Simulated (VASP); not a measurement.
Nb: single point with PBE

Crystal: Nb.

```
Nb
1.0
    -1.66395    1.66395    1.66395
     1.66395   -1.66395    1.66395
     1.66395    1.66395   -1.66395
Nb
1
Direct
  0.00000 0.00000 0.00000
```

```json
{
  "Program": "VASP 6.6.1",
  "Task": "single point",
  "Functional": "PBE",
  "Potentials or basis": "VASP PAW PBE potentials, release 64 (Nb_sv)",
  "Cutoff": "500 eV",
  "k mesh": "24 × 24 × 24",
  "Occupations": "gaussian, width 0.1 eV",
  "Spin": "no spin polarisation"
}
```

- Pressure: -3.0 GPa
- Band gap on the k mesh: zero (an odd number of electrons rules out a gap without spin polarisation)

Levels at points of the mesh, in eV from the Fermi level:
| k point | band 3 | band 4 | band 5 | band 6 | band 7 | band 8 | band 9 | band 10 |
| --- | --- | --- | --- | --- | --- | --- | --- | --- |
| (0.00, 0.00, 0.00) | -29.74 | -29.74 | -5.90 | 0.37 | 0.37 | 0.37 | 3.20 | 3.20 |
| (0.50, 0.00, 0.00) | -30.14 | -29.76 | -3.63 | -1.59 | 2.17 | 3.22 | 3.89 | 6.19 |
| (0.50, 0.50, 0.50) | -30.61 | -30.61 | -3.59 | -3.59 | 5.45 | 5.45 | 5.45 | 8.88 |

Wall time 48 s on 1 thread of Intel Xeon 8481C, with other jobs on the host, peak memory 0.21 GiB.

Caveat: the cell stands under tension.
